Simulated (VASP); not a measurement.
Write the native input for VASP 6.6.1 that does the following.

```
Task                   : single point
Functional             : PBE
Potentials or basis    : VASP PAW PBE potentials, release 64 (Tl_d, Te)
Cutoff                 : 500 eV
k mesh                 : 4 × 4 × 4
Occupations            : gaussian, width 0.1 eV
Spin                   : no spin polarisation
Dipole correction      : no
Further INCAR settings : ALGO = Normal; EDIFF = 1e-06; NBANDS = 24
```

The structure of TlTe3 lies in POSCAR:

```
TlTe3
1.0
    0.0000000000      4.1790893416      4.1790893416
    4.1790893416      0.0000000000      4.1790893416
    4.1790893416      4.1790893416      0.0000000000
Tl Te
1 3
Direct
    0.0000000000      0.0000000000      0.0000000000
    0.5000000000      0.5000000000      0.5000000000
    0.2500000000      0.2500000000      0.2500000000
    0.7500000000      0.7500000000      0.7500000000
```

One way to write it, as run:

INCAR

```
SYSTEM = TlTe3
ALGO = Normal
EDIFF = 1E-6
ENCUT = 500
GGA = PE
GGA_COMPAT = .False.
ISIF = 2
ISMEAR = 0
LASPH = .True.
LCHARG = .True.
LELF = .True.
LREAL = .False.
LVHAR = .True.
LWAVE = .False.
NBANDS = 24
NELM = 120
PREC = Accurate
SIGMA = 0.1
```

KPOINTS

```
k-points
0
Gamma
  4 4 4
  0 0 0
```

Potentials or basis: VASP PAW PBE potentials, release 64 (Tl_d, Te).

Run with:

```sh
$ cat potpaw_PBE.64/Tl_d/POTCAR potpaw_PBE.64/Te/POTCAR > POTCAR
$ mpirun -np 1 vasp_std > vasp.out
```

Results of the run:

```json
{
  "Pressure": "-5.0 GPa",
  "Band gap on the k mesh": "zero (an odd number of electrons rules out a gap without spin polarisation)"
}
```

Caveat: the cell stands under tension; spin-orbit coupling is left out, which moves the levels of the heavy elements; an odd number of electrons without spin polarisation forces a metal; a magnetic or distorted state may lie lower.

Wall time 43 s on 1 thread of Intel Xeon 8481C (shared host), peak memory 0.31 GiB.
